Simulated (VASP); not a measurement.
# CoSn (P6/mmm) in VASP: single point with PBE

Aim: the single point of CoSn with PBE.

All numbers are computed with VASP 6.6.1; they aren't measurements. Logs are shortened: lines on timing, memory, paths and dates and some standing lists are left out, and cuts for length are marked.

## Step 1: The cell of the first run

Symmetry: P6/mmm, No. 191, hexagonal system. Conventional cell: a = 5.296 Å, b = 5.296 Å, c = 4.231 Å, α = 90.00°, β = 90.00°, γ = 120.00°. Co (site symmetry mmm) has 6 Sn at 2.61 to 2.65 Å and 4 Co at 2.65 Å within 3.4 Å. Sn (site symmetry -6m2) has 6 Co at 2.61 Å and 3 Sn at 3.06 Å within 3.4 Å. Within 3.5 Å of Sn (site symmetry 6/mmm) lie 6 Co at 2.65 Å.

## Step 2: Single point, PBE

File POSCAR:

```
CoSn
1.0
    5.2956988483      0.0000000000      0.0000000000
   -2.6478494242      4.5862097334      0.0000000000
    0.0000000000      0.0000000000      4.2312003079
Co Sn
3 3
Direct
    0.0000000000      0.5000000000      0.0000000000
    0.5000000000      0.5000000000      0.0000000000
    0.5000000000      0.0000000000      0.0000000000
    0.6666666667      0.3333333333      0.5000000000
    0.3333333333      0.6666666667      0.5000000000
    0.0000000000      0.0000000000      0.0000000000
```

File INCAR.step1:

```
PREC = Accurate
ENCUT = 520
EDIFF = 1E-6
ISMEAR = 0
SIGMA = 0.05
LREAL = F
LASPH = T
NELM = 80
ALGO = Fast
ISIF = 2
LWAVE = F
LCHARG = T
LMAXMIX = 4
GGA = PE
NBANDS = 44
```

File KPOINTS.step1:

```
Automatic mesh
0
Gamma
  10 10 10
```

File INCAR.step2:

```
PREC = Accurate
ENCUT = 520
EDIFF = 1E-6
ISMEAR = -5
SIGMA = 0.05
LREAL = F
LASPH = T
NELM = 80
ALGO = Fast
ISIF = 2
LWAVE = F
LCHARG = F
LMAXMIX = 4
GGA = PE
LORBIT = 11
NEDOS = 1001
ICHARG = 11
```

File KPOINTS.step2:

```
Automatic mesh
0
Gamma
  15 15 15
```

Potentials or basis: VASP PAW PBE potentials, release 64 (Co, Sn_d).

Run with:

```bash
$ cat potpaw_PBE.64/Co/POTCAR potpaw_PBE.64/Sn_d/POTCAR > POTCAR
$ cp INCAR.step1 INCAR
$ cp KPOINTS.step1 KPOINTS
$ mpirun -np 1 vasp_std > vasp.out
$ cp INCAR.step2 INCAR
$ cp KPOINTS.step2 KPOINTS
$ mpirun -np 1 vasp_std > vasp.out
```

OUTCAR:

```text
PREC = Accurate
   ENCUT = 520
   EDIFF = 1E-6
   ISMEAR = -5
   LREAL = F
   LASPH = T
   NELM = 80
   ISIF = 2
   GGA = PE
   LORBIT = 11
   ICHARG = 11

 ion  position               nearest neighbor table
   1  0.000  0.500  0.000-   4 2.61   5 2.61   4 2.61   5 2.61   3 2.65   3 2.65   2 2.65   2 2.65
                             6 2.65   6 2.65
   2  0.500  0.500  0.000-   4 2.61   5 2.61   4 2.61   5 2.61   6 2.65   6 2.65   1 2.65   1 2.65
                             3 2.65   3 2.65
   3  0.500  0.000  0.000-   4 2.61   5 2.61   4 2.61   5 2.61   1 2.65   1 2.65   6 2.65   6 2.65
                             2 2.65   2 2.65
   4  0.667  0.333  0.500-   1 2.61   1 2.61   3 2.61   3 2.61   2 2.61   2 2.61   5 3.06   5 3.06
                             5 3.06   6 3.72   6 3.72   6 3.72   6 3.72   6 3.72   6 3.72
   5  0.333  0.667  0.500-   1 2.61   1 2.61   3 2.61   3 2.61   2 2.61   2 2.61   4 3.06   4 3.06
                             4 3.06   6 3.72   6 3.72   6 3.72   6 3.72   6 3.72   6 3.72
   6  0.000  0.000  0.000-   2 2.65   2 2.65   3 2.65   3 2.65   1 2.65   1 2.65   5 3.72   4 3.72
                             5 3.72   4 3.72   4 3.72   5 3.72   5 3.72   4 3.72   5 3.72   5 3.72

  LATTYP: Found a hexagonal cell.
 ALAT       =     5.2956988483
 C/A-ratio  =     0.7989880900

  Lattice vectors:

 A1 = (   5.2956988483,   0.0000000000,   0.0000000000)
 A2 = (  -2.6478494242,   4.5862097334,   0.0000000000)
 A3 = (   0.0000000000,   0.0000000000,   4.2312003079)

Analysis of symmetry for initial positions (statically):
=====================================================================
 Subroutine PRICEL returns:
 Original cell was already a primitive cell.

 Routine SETGRP: Setting up the symmetry group for a
 hexagonal supercell.

 Subroutine GETGRP returns: Found 24 space group operations
 (whereof 24 operations were pure point group operations)
 out of a pool of 24 trial point group operations.

The static configuration has the point symmetry D_6h.

Analysis of symmetry for dynamics (positions and initial velocities):
=====================================================================
 Subroutine PRICEL returns:
 Original cell was already a primitive cell.

 Routine SETGRP: Setting up the symmetry group for a
 hexagonal supercell.

 Subroutine GETGRP returns: Found 24 space group operations
 (whereof 24 operations were pure point group operations)
 out of a pool of 24 trial point group operations.

The dynamic configuration has the point symmetry D_6h.

 Subroutine INISYM returns: Found 24 space group operations
 (whereof 24 operations are pure point group operations),
 and found     1 'primitive' translations

----------------------------------------------------------------------------------------

                                     Primitive cell

  volume of cell :     102.7639

  direct lattice vectors                    reciprocal lattice vectors
     5.295698848  0.000000000  0.000000000     0.188832490  0.109022489  0.000000000
    -2.647849424  4.586209733  0.000000000     0.000000000  0.218044978  0.000000000
     0.000000000  0.000000000  4.231200308     0.000000000  0.000000000  0.236339555

  length of vectors
     5.295698848  5.295698848  4.231200308     0.218044978  0.218044978  0.236339555

  position of ions in fractional coordinates (direct lattice)
     0.000000000  0.500000000  0.000000000
     0.500000000  0.500000000  0.000000000
     0.500000000  0.000000000  0.000000000
     0.666666667  0.333333333  0.500000000
     0.333333333  0.666666667  0.500000000
     0.000000000  0.000000000  0.000000000

  ion indices of the primitive-cell ions
   primitive index   ion index
                 1           1
                 2           2
                 3           3
                 4           4
                 5           5
                 6           6

----------------------------------------------------------------------------------------

 KPOINTS: Automatic mesh

Automatic generation of k-mesh.
 Grid dimensions read from file:
 generate k-points for:   15   15   15

 Generating k-lattice:

  Cartesian coordinates                     Fractional coordinates (reciprocal lattice)
     0.012588833  0.007268166  0.000000000     0.066666667  0.000000000  0.000000000
     0.000000000  0.014536332  0.000000000     0.000000000  0.066666667  0.000000000
     0.000000000  0.000000000  0.015755970     0.000000000  0.000000000  0.066666667

  Length of vectors
     0.014536332  0.014536332  0.015755970

  Shift w.r.t. Gamma in fractional coordinates (k-lattice)
     0.000000000  0.000000000  0.000000000

 TETIRR: Found   3324 inequivalent tetrahedra from    20250

 Subroutine IBZKPT returns following result:
 ===========================================

 Found    216 irreducible k-points:

 Following reciprocal coordinates:
            Coordinates               Weight
  0.000000  0.000000  0.000000      1.000000
  0.066667 -0.000000  0.000000      6.000000
  0.133333 -0.000000  0.000000      6.000000
  0.200000 -0.000000  0.000000      6.000000
  0.266667 -0.000000  0.000000      6.000000
  0.333333 -0.000000  0.000000      6.000000
[... 16 lines left out ...]
  0.333333  0.200000  0.000000     12.000000
  0.400000  0.200000  0.000000      6.000000
 [... further k-points ...]
   k-points           NKPTS =    216   k-points in BZ     NKDIM =    216   number of bands    NBANDS=     41
   number of dos      NEDOS =   1001   number of ions     NIONS =      6
   total plane-waves  NPLWV =  51200
   dimension x,y,z NGX =    40 NGY =   40 NGZ =   32
   dimension x,y,z NGXF=    80 NGYF=   80 NGZF=   64
   ions per type =               3   3
   NGX,Y,Z   is equivalent  to a cutoff of  12.56, 12.56, 12.57 a.u.
   NGXF,Y,Z  is equivalent  to a cutoff of  25.11, 25.11, 25.15 a.u.
 SYSTEM =  unknown system
   PREC   = accura    normal or accurate (medium, high low for compatibility)
   ISTART =      0    job   : 0-new  1-cont  2-samecut
   ICHARG =     11    charge: 1-file 2-atom 10-const
   ISPIN  =      1    spin polarized calculation?
   LNONCOLLINEAR =      F non collinear calculations
   LSORBIT =      F    spin-orbit coupling
   LASPH  =      T    aspherical Exc in radial PAW
   ENCUT  =  520.0 eV  38.22 Ry    6.18 a.u.   9.85  9.85  7.87*2*pi/ulx,y,z
   NELM   =     80;   NELMIN=  2; NELMDL=  0     # of ELM steps
   EDIFF  = 0.1E-05   stopping-criterion for ELM
   LREAL  =      F    real-space projection
   EDIFFG = 0.1E-04   stopping-criterion for IOM
   NSW    =      0    number of steps for IOM
   IBRION =     -1    ionic relax: 0-MD 1-quasi-New 2-CG
   NFREE  =      0    steps in history (QN), initial steepest desc. (CG)
   ISIF   =      2    stress and relaxation
   ISYM   =      2    0-nonsym 1-usesym 2-fastsym
   POTIM  = 0.5000    time-step for ionic-motion
   TEBEG  =    0.0;   TEEND  =   0.0 temperature during run
   PSTRESS=    0.0 pullay stress
   NELECT =      69.0000    total number of electrons
   NUPDOWN=      -1.0000    fix difference up-down
   EMIN   =  10.00;   EMAX   =-10.00  energy-range for DOS
   EFERMI =   0.00;   METHOD = LEGACY
   ISMEAR =    -5;   SIGMA  =   0.05  broadening in eV -4-tet -1-fermi 0-gaus
   EFERMI_NEDOS =   21; number of points for ismear=-14 and -15
   IALGO  =     68    algorithm
   IMIX   =      4    mixing-type and parameters
     AMIX     =   0.40;   BMIX     =  1.00
     AMIX_MAG =   1.60;   BMIX_MAG =  1.00
  volume/ion in A,a.u.               =      17.13       115.58
  Fermi-wavevector in a.u.,A,eV,Ry     =   1.433544  2.709005 27.960619  2.055048
  Thomas-Fermi vector in A             =   2.553050
   LORBIT       =     11    0 simple, 1 ext, 2 COOP (PROOUT), +10 PAW based schemes
   GGA     = PE    functional components
   LHFCALC =     F    Hartree Fock is set to
   AEXX    =    0.0000 exact exchange contribution
   IVDW    =     0    specifies the selected vdW correction
   LEPSILON=     F    determine dielectric tensor
   LRPA    =     F    only Hartree local field effects (RPA)
 non-spin polarized calculation
 RMM-DIIS sequential band-by-band and
 Fermi weights with tetrahedron method with Bloechl corrections
  energy-cutoff  :      520.00
  volume of cell :      102.76
 maximum number of plane-waves:      2787
 NGX is ok and might be reduce to    40

 number of electron      69.0000014 magnetization

 Free energy of the ion-electron system (eV)
  ---------------------------------------------------
  ext. energy  EPLUGINS =         0.00000000
  ---------------------------------------------------
  free energy    TOTEN  =       -33.24500284 eV

  energy without entropy =      -33.24500284  energy(sigma->0) =      -33.24500284

 E-fermi :   9.7670     XC(G=0): -11.7049

 val. band max:        9.7629730379   @ k =   0.3333   0.2000   0.2667
 cond. band min:       9.7673810007   @ k =   0.2000   0.2000   0.3333
 fundamental gap:      0.0044079628
 Fermi energy:         9.7669912892

 k-point     1 :       0.0000    0.0000    0.0000
  band No.  band energies     occupation
      1     -11.7547      2.00000
      2     -11.6426      2.00000
      3     -11.6426      2.00000
      4     -11.6229      2.00000
      5     -11.6229      2.00000
      6     -11.5202      2.00000
[... 33 lines left out ...]
     40      13.3343      0.00000
     41      14.8659      0.00000

 k-point     2 :       0.0667   -0.0000    0.0000
  band No.  band energies     occupation
      1     -11.7544      2.00000
      2     -11.6429      2.00000
      3     -11.6426      2.00000
      4     -11.6267      2.00000
      5     -11.6249      2.00000
      6     -11.5287      2.00000
[... 957 lines left out ...]
     40      12.7567      0.00000
     41      13.1280      0.00000

 k-point    24 :       0.4000    0.2000    0.0000
  band No.  band energies     occupation
      1     -11.7481      2.00000
      2     -11.7052      2.00000
      3     -11.6460      2.00000
      4     -11.6388      2.00000
      5     -11.6311      2.00000
      6     -11.5766      2.00000
[... 33 lines left out ...]
     40      12.8877      0.00000
     41      12.9457      0.00000

 [... further k-points ...]

------------------------ aborting loop because EDIFF is reached ----------------------------------------

  FORCE on cell =-STRESS in cart. coord.  units (eV):
  Direction    XX          YY          ZZ          XY          YZ          ZX
  --------------------------------------------------------------------------------------
  -------------------------------------------------------------------------------------
  Total       -0.0027082     -0.0027082     -0.0269647      0.0000000      0.0000000     -0.0000000
  in kB       -0.0422238     -0.0422238     -0.4204021      0.0000000      0.0000000     -0.0000000
  external PRESSURE =      -0.1682832 kB  Pullay stress =       0.0000000 kB

 VOLUME and BASIS-vectors are now :
 -----------------------------------------------------------------------------
  energy-cutoff  :      520.00
  volume of cell :      102.76
      direct lattice vectors                 reciprocal lattice vectors
     5.295698848  0.000000000  0.000000000     0.188832490  0.109022489  0.000000000
    -2.647849424  4.586209733  0.000000000     0.000000000  0.218044978  0.000000000
     0.000000000  0.000000000  4.231200308     0.000000000  0.000000000  0.236339555

 POSITION                                       TOTAL-FORCE (eV/Angst)
 -----------------------------------------------------------------------------------
     -1.32392      2.29310      0.00000        -0.000000      0.000000     -0.000000
      1.32392      2.29310      0.00000        -0.000000      0.000000     -0.000000
      2.64785      0.00000      0.00000        -0.000000      0.000000     -0.000000
      2.64785      1.52874      2.11560         0.000000      0.000000     -0.000000
     -0.00000      3.05747      2.11560        -0.000000      0.000000      0.000000
      0.00000      0.00000      0.00000        -0.000000      0.000000     -0.000000
 -----------------------------------------------------------------------------------
    total drift:                               -0.000000      0.000000     -0.000000

  FREE ENERGIE OF THE ION-ELECTRON SYSTEM (eV)
  ---------------------------------------------------
  free  energy   TOTEN  =       -33.2450028401 eV

  energy  without entropy=      -33.2450028401  energy(sigma->0) =      -33.24500284

 total charge

# of ion       s       p       d       tot
------------------------------------------
    1        0.394   0.450   7.465   8.309
    2        0.394   0.450   7.465   8.309
    3        0.394   0.450   7.465   8.309
    4        1.129   1.239  10.063  12.432
    5        1.129   1.239  10.063  12.432
    6        1.162   1.094  10.035  12.291
--------------------------------------------------
tot          4.603   4.922  52.558  62.082
```

Wall time 25 min (1 thread of Oxide Virtual Turin-like, shared host); peak memory 0.72 GiB.

Results:

- Valence electrons inside the program's atomic spheres: Co 8.31; Sn 12.43, 12.29 (each value once)

Levels at points of the mesh, in eV from the Fermi level:
```
           k point  band 32  band 33  band 34  band 35  band 36  band 37
(0.00, 0.00, 0.00)    -0.43    -0.40    -0.40     0.50     0.58     1.34
```

Caveat: spin-orbit coupling is left out, which moves the levels of the heavy elements; the run has no spin polarisation. Spin polarisation is off, so any magnetic state and its effect on volume and gap are missing.
